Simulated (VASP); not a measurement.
Here is a VASP 6.6.1 calculation.

INCAR

```
PREC = Accurate ; ENCUT = 520
EDIFF = 1E-6 ; ISMEAR = -1
SIGMA = 0.069 ; LREAL = Auto
LASPH = T ; NELM = 100
ALGO = Normal ; ISIF = 2
LWAVE = F ; LCHARG = F
GGA = PS ; NBANDS = 66
```

File KPOINTS:

```
regular mesh
0
Gamma
  2 2 2
```

The input POSCAR:

```
BP
1.0
    5.4161052877      0.0000000000      0.0000000000
    0.0000000000      5.4161052877      0.0000000000
    0.0000000000      0.0000000000      8.1241579315
B P
12 12
Direct
   -0.2593969145      0.0057705673      0.0404455456
   -0.0027348065      0.0238280080      0.4106805934
    0.0343608534     -0.1214315389      0.6920272904
    0.1145474408      0.5193148675      0.0148673870
   -0.0456787649      0.7573407056      0.3552784208
    0.0147423279      0.4678793829      0.4912662991
    0.3553680916      0.0065164907     -0.0283098879
    0.4652433559     -0.2001475124      0.3118116390
    0.5329360946      0.2855827053      0.6651506588
    0.5217871238      0.4076842828     -0.0558019679
    0.4571842437      0.4312344159      0.3607854531
    0.5463416686      0.5891227793      0.7529890546
    0.3193907629      0.3277960648      0.1431098472
    0.2668122060      0.1845763601      0.4401439546
    0.2439841786      0.2099650837      0.8085151785
    0.1718988001      0.8185856376      0.1432904197
    0.2863699868      0.7192225396      0.5053660988
    0.2162138544      0.6572191290      0.8123555765
    0.8091221952      0.2651298163      0.2026724510
    0.7126067155      0.2773768086      0.4861008406
    0.8020643561      0.2077461460      0.8264483601
    0.7278100758      0.7134608348      0.1984827244
    0.7223620650      0.8243556509      0.5526128416
    0.8139553731      0.7342942555      0.8769962450
```

Potentials or basis: VASP PAW PBE potentials, release 64 (B, P).

The run is started by

```sh
$ cat potpaw_PBE.64/B/POTCAR potpaw_PBE.64/P/POTCAR > POTCAR
$ mpirun -np 1 vasp_std > vasp.out
```

Task: Estimate the pressure.

Result: 21.9 GPa.

Task: Predict the largest force.

Result: 3.885 eV/Å.

Forces in eV/Å, atoms in the order of the input:
```
B   -1.461 -0.458 -0.900
B   -3.329  1.020 -0.592
B   -1.315  1.139  0.015
B   -1.402  1.620  0.615
B    1.207 -3.100  1.235
B    0.171  1.290 -0.340
B    1.343 -0.632  2.764
B   -3.214 -0.490 -0.280
B   -0.927 -0.504  3.099
B    0.614 -0.222  0.845
B    1.139  2.302 -2.915
B    0.485  0.035 -0.061
P    1.215 -1.013 -0.923
P    0.905  0.505  2.424
P   -0.601 -0.706 -2.228
P    2.166  0.801 -0.247
P   -1.107 -0.289  0.436
P    1.640 -0.524  0.078
P    0.368 -0.212 -0.766
P    2.720  0.421 -1.597
P   -0.391 -0.205  0.865
P   -0.414 -0.718 -2.471
P    1.420 -0.209  0.801
P   -1.229  0.148  0.143
```

Caveat: the k points lie up to 0.58 Å⁻¹ apart; the PAW data sets were made with another functional, which shifts forces and pressure a little.

The PBEsol single point behind this (24 atoms in its input) took 69 s of wall time on one MPI rank of Intel Xeon 6975P-C (Granite Rapids). The host was shared with other jobs.
